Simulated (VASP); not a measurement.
# SnTe in VASP: a series of runs, part 2 of 2

VASP 6.6.1. Earlier steps stand in the parts before.

### Step 4. Single point, PBE0

The input, POSCAR:

```
SnTe
1.0
    0.0000000000      3.6111460000      3.6111460000
    3.6111460000      0.0000000000      3.6111460000
    3.6111460000      3.6111460000      0.0000000000
Te Sn
1 1
Direct
    0.2500000000      0.2500000000      0.2500000000
    0.0000000000      0.0000000000      0.0000000000
```

The input, INCAR.step1:

```
PREC = Accurate
ENCUT = 520
EDIFF = 1E-5
ISMEAR = -1
SIGMA = 0.05
LREAL = F
LASPH = T
NELM = 80
ALGO = Normal
ISIF = 2
LWAVE = T
LCHARG = F
GGA = PE
NBANDS = 17
KPAR = 2
```

The input, INCAR.step2:

```
PREC = Accurate
ENCUT = 520
EDIFF = 1E-6
ISMEAR = -1
SIGMA = 0.05
LREAL = F
LASPH = T
NELM = 80
ALGO = Normal
ISIF = 2
LWAVE = F
LCHARG = F
GGA = PE
LHFCALC = T
AEXX = 0.25
PRECFOCK = Normal
ISTART = 1
NBANDS = 17
KPAR = 2
```

The input, KPOINTS:

```
Automatic mesh
0
Gamma
  6 6 6
```

Potentials or basis: VASP PAW PBE potentials, release 64 (Te, Sn_d).

Launch:

```bash
$ cat potpaw_PBE.64/Te/POTCAR potpaw_PBE.64/Sn_d/POTCAR > POTCAR
$ cp INCAR.step1 INCAR
$ mpirun -np 2 vasp_std > vasp.out
$ cp INCAR.step2 INCAR
$ mpirun -np 2 vasp_std > vasp.out
```

OUTCAR:

```text
PREC = Accurate
   ENCUT = 520
   EDIFF = 1E-6
   ISMEAR = -1
   LREAL = F
   LASPH = T
   NELM = 80
   ISIF = 2
   GGA = PE
   LHFCALC = T
   AEXX = 0.25
   PRECFOCK = Normal
   ISTART = 1

 ion  position               nearest neighbor table
   1  0.250  0.250  0.250-   2 3.13   2 3.13   2 3.13   2 3.13
   2  0.000  0.000  0.000-   1 3.13   1 3.13   1 3.13   1 3.13

  LATTYP: Found a face centered cubic cell.
 ALAT       =     7.2222920000

  Lattice vectors:

 A1 = (   0.0000000000,   3.6111460000,   3.6111460000)
 A2 = (   3.6111460000,   0.0000000000,   3.6111460000)
 A3 = (   3.6111460000,   3.6111460000,   0.0000000000)

Analysis of symmetry for initial positions (statically):
=====================================================================
 Subroutine PRICEL returns:
 Original cell was already a primitive cell.

 Routine SETGRP: Setting up the symmetry group for a
 face centered cubic supercell.

 Subroutine GETGRP returns: Found 24 space group operations
 (whereof 24 operations were pure point group operations)
 out of a pool of 48 trial point group operations.

The static configuration has the point symmetry T_d .

Analysis of symmetry for dynamics (positions and initial velocities):
=====================================================================
 Subroutine PRICEL returns:
 Original cell was already a primitive cell.

 Routine SETGRP: Setting up the symmetry group for a
 face centered cubic supercell.

 Subroutine GETGRP returns: Found 24 space group operations
 (whereof 24 operations were pure point group operations)
 out of a pool of 48 trial point group operations.

The dynamic configuration has the point symmetry T_d .

 Subroutine INISYM returns: Found 24 space group operations
 (whereof 24 operations are pure point group operations),
 and found     1 'primitive' translations

----------------------------------------------------------------------------------------

                                     Primitive cell

  volume of cell :      94.1814

  direct lattice vectors                    reciprocal lattice vectors
     0.000000000  3.611146000  3.611146000    -0.138460201  0.138460201  0.138460201
     3.611146000  0.000000000  3.611146000     0.138460201 -0.138460201  0.138460201
     3.611146000  3.611146000  0.000000000     0.138460201  0.138460201 -0.138460201

  length of vectors
     5.106931649  5.106931649  5.106931649     0.239820102  0.239820102  0.239820102

  position of ions in fractional coordinates (direct lattice)
     0.250000000  0.250000000  0.250000000
     0.000000000  0.000000000  0.000000000

  ion indices of the primitive-cell ions
   primitive index   ion index
                 1           1
                 2           2

----------------------------------------------------------------------------------------

 KPOINTS: Automatic mesh

Automatic generation of k-mesh.
 Grid dimensions read from file:
 generate k-points for:    6    6    6

 Generating k-lattice:

  Cartesian coordinates                     Fractional coordinates (reciprocal lattice)
    -0.023076700  0.023076700  0.023076700     0.166666667  0.000000000  0.000000000
     0.023076700 -0.023076700  0.023076700     0.000000000  0.166666667  0.000000000
     0.023076700  0.023076700 -0.023076700     0.000000000  0.000000000  0.166666667

  Length of vectors
     0.039970017  0.039970017  0.039970017

  Shift w.r.t. Gamma in fractional coordinates (k-lattice)
     0.000000000  0.000000000  0.000000000

 Subroutine IBZKPT returns following result:
 ===========================================

 Found     16 irreducible k-points:

 Following reciprocal coordinates:
            Coordinates               Weight
  0.000000  0.000000  0.000000      1.000000
  0.166667  0.000000  0.000000      8.000000
  0.333333  0.000000  0.000000      8.000000
  0.500000  0.000000  0.000000      4.000000
  0.166667  0.166667  0.000000      6.000000
  0.333333  0.166667  0.000000     24.000000
[... 8 lines left out ...]
 -0.333333  0.333333  0.166667     24.000000
 -0.333333  0.500000  0.166667     12.000000
   k-points           NKPTS =     16   k-points in BZ     NKDIM =    216   number of bands    NBANDS=     17
   number of dos      NEDOS =    301   number of ions     NIONS =      2
   total plane-waves  NPLWV =  64000
   dimension x,y,z NGX =    40 NGY =   40 NGZ =   40
   dimension x,y,z NGXF=    80 NGYF=   80 NGZF=   80
   ions per type =               1   1
   NGX,Y,Z   is equivalent  to a cutoff of  13.02, 13.02, 13.02 a.u.
   NGXF,Y,Z  is equivalent  to a cutoff of  26.04, 26.04, 26.04 a.u.
 SYSTEM =  unknown system
   PREC   = accura    normal or accurate (medium, high low for compatibility)
   ISTART =      1    job   : 0-new  1-cont  2-samecut
   ICHARG =      0    charge: 1-file 2-atom 10-const
   ISPIN  =      1    spin polarized calculation?
   LNONCOLLINEAR =      F non collinear calculations
   LSORBIT =      F    spin-orbit coupling
   LASPH  =      T    aspherical Exc in radial PAW
   ENCUT  =  520.0 eV  38.22 Ry    6.18 a.u.   9.50  9.50  9.50*2*pi/ulx,y,z
   NELM   =     80;   NELMIN=  2; NELMDL=  0     # of ELM steps
   EDIFF  = 0.1E-05   stopping-criterion for ELM
   LREAL  =      F    real-space projection
   EDIFFG = 0.1E-04   stopping-criterion for IOM
   NSW    =      0    number of steps for IOM
   IBRION =     -1    ionic relax: 0-MD 1-quasi-New 2-CG
   NFREE  =      0    steps in history (QN), initial steepest desc. (CG)
   ISIF   =      2    stress and relaxation
   ISYM   =      3    0-nonsym 1-usesym 2-fastsym
   POTIM  = 0.5000    time-step for ionic-motion
   TEBEG  =    0.0;   TEEND  =   0.0 temperature during run
   PSTRESS=    0.0 pullay stress
   NELECT =      20.0000    total number of electrons
   NUPDOWN=      -1.0000    fix difference up-down
   EMIN   =  10.00;   EMAX   =-10.00  energy-range for DOS
   EFERMI =   0.00;   METHOD = LEGACY
   ISMEAR =    -1;   SIGMA  =   0.05  broadening in eV -4-tet -1-fermi 0-gaus
   EFERMI_NEDOS =   21; number of points for ismear=-14 and -15
   IALGO  =     38    algorithm
   IMIX   =      1    mixing-type and parameters
     AMIX     =   0.40;   BMIX     =  1.00
     AMIX_MAG =   1.60;   BMIX_MAG =  1.00
  volume/ion in A,a.u.               =      47.09       317.78
  Fermi-wavevector in a.u.,A,eV,Ry     =   0.976704  1.845704 12.979296  0.953951
  Thomas-Fermi vector in A             =   2.107344
   LORBIT       =      0    0 simple, 1 ext, 2 COOP (PROOUT), +10 PAW based schemes
   GGA     = PE    functional components
   LHFCALC =     T    Hartree Fock is set to
   PRECFOCK=normal    Normal, Fast or Accurate (Low or Medium for compatibility)
   ENCUT4O =  -1.0   cutoff for four orbital integrals eV
   NKREDX  =     1    reduce k-point grid by
   NKREDY  =     1    reduce k-point grid by
   NKREDZ  =     1    reduce k-point grid by
   AEXX    =    0.2500 exact exchange contribution
   HFSCREEN=    0.0000 screening length (either q_TF or 0.3 A-1)
   HFSCREENC=   0.0000 screening length for correlation (either q_TF or 0.3 A-1)
   ENCUTFOCK=  -1.0 apply spherical cutoff to Coloumb kernel
   IVDW    =     0    specifies the selected vdW correction
   LEPSILON=     F    determine dielectric tensor
   LRPA    =     F    only Hartree local field effects (RPA)
 non-spin polarized calculation
  energy-cutoff  :      520.00
  volume of cell :       94.18
 maximum number of plane-waves:      2637
 NGX is ok and might be reduce to    40

 number of electron      19.9999999 magnetization

 Free energy of the ion-electron system (eV)
  ---------------------------------------------------
  ext. energy  EPLUGINS =         0.00000000
  ---------------------------------------------------
  free energy    TOTEN  =        -9.40700067 eV

  energy without entropy =       -9.40700005  energy(sigma->0) =       -9.40700036

 E-fermi :   3.1335     XC(G=0):  -5.9128

 val. band max:        2.5139306501   @ k =  -0.3333   0.5000   0.1667
 cond. band min:       3.6908790383   @ k =   0.5000   0.5000   0.0000
 fundamental gap:      1.1769483882
 Fermi energy:         3.1335006452

 k-point     1 :       0.0000    0.0000    0.0000
  band No.  band energies     occupation
      1     -21.5664      2.00000
      2     -21.5664      2.00000
      3     -21.5664      2.00000
      4     -21.5549      2.00000
      5     -21.5549      2.00000
      6     -10.1776      2.00000
[... 297 lines left out ...]
      4     -21.5557      2.00000
      5     -21.5545      2.00000
      6      -9.2912      2.00000
[... 9 lines left out ...]
     16      11.8877      0.00000
     17      11.9387      0.00000

------------------------ aborting loop because EDIFF is reached ----------------------------------------

  FORCE on cell =-STRESS in cart. coord.  units (eV):
  Direction    XX          YY          ZZ          XY          YZ          ZX
  --------------------------------------------------------------------------------------
  -------------------------------------------------------------------------------------
  Total       -0.3740631     -0.3740631     -0.3740631      0.0000000     -0.0000000      0.0000000
  in kB       -6.3634153     -6.3634153     -6.3634153      0.0000000     -0.0000000      0.0000000
  external PRESSURE =      -6.3634153 kB  Pullay stress =       0.0000000 kB

 VOLUME and BASIS-vectors are now :
 -----------------------------------------------------------------------------
  energy-cutoff  :      520.00
  volume of cell :       94.18
      direct lattice vectors                 reciprocal lattice vectors
     0.000000000  3.611146000  3.611146000    -0.138460201  0.138460201  0.138460201
     3.611146000  0.000000000  3.611146000     0.138460201 -0.138460201  0.138460201
     3.611146000  3.611146000  0.000000000     0.138460201  0.138460201 -0.138460201

 POSITION                                       TOTAL-FORCE (eV/Angst)
 -----------------------------------------------------------------------------------
      1.80557      1.80557      1.80557        -0.000000     -0.000000     -0.000000
      0.00000      0.00000      0.00000         0.000000      0.000000      0.000000
 -----------------------------------------------------------------------------------
    total drift:                               -0.000004     -0.000006     -0.000004

  FREE ENERGIE OF THE ION-ELECTRON SYSTEM (eV)
  ---------------------------------------------------
  free  energy   TOTEN  =        -9.4070006727 eV

  energy  without entropy=       -9.4070000536  energy(sigma->0) =       -9.40700036
```

Wall time 47 min (2 MPI ranks of AMD EPYC 9R14 (Zen 4), shared host); peak memory 0.26 GiB.

What came out:

| Item | Value |
| --- | --- |
| Free energy | -9.4070 eV |
| Pressure | -0.6 GPa |
| Band gap on the k mesh | 1.18 eV (least direct gap 1.79 eV) |

Levels at points of the mesh, in eV from the valence-band top:
```csv
k point,band 7,band 8,band 9,band 10,band 11,band 12,band 13,band 14
"(0.00, 0.00, 0.00)",-5.54,-2.11,-2.11,-2.11,2.17,2.17,2.17,5.32
"(0.50, 0.00, 0.00)",-7.71,-2.71,-2.71,-2.11,3.05,3.05,4.79,6.93
"(0.50, 0.50, 0.00)",-8.12,-3.45,-3.45,-0.61,1.18,5.38,5.38,6.76
```

Caveat: the PAW data sets were made with another functional, which shifts forces and pressure a little; spin-orbit coupling is left out, which moves the levels of the heavy elements. A k mesh can miss the band edges.

### Step 5. Summary

```tsv
level	spin	cell	k mesh	smearing	grid for exact exchange (PRECFOCK)	share of exact exchange	screening parameter	gap on the mesh (eV)	pressure (GPa)
HSE06	off	as given, atomic positions A	6 × 6 × 6	fermi-dirac 0.05 eV	Normal	0.25	0.2079 1/Å	0.58	-0.6
PBE+D3(BJ)	non-collinear, zero start, SOC	as given, atomic positions B	5 × 5 × 5	tetrahedron	-	-	-	-	-1.0
PBE0	off	as given, atomic positions A	6 × 6 × 6	fermi-dirac 0.05 eV	Normal	0.25	-	1.18	-0.6
```

Alike in all rows: task single point; potentials or basis VASP PAW PBE potentials, release 64 (Te, Sn_d); cutoff (eV) 520.

The pressure there spans -1.0 GPa (PBE+D3(BJ)) to -0.6 GPa (HSE06); a positive pressure means that this level wants a larger cell, a negative one a smaller.

Caveats: the PAW data sets were made with another functional, which shifts forces and pressure a little (at least some runs); spin-orbit coupling is left out, which moves the levels of the heavy elements (at least some runs).

Absolute energies hang on the potentials; compare differences alone.
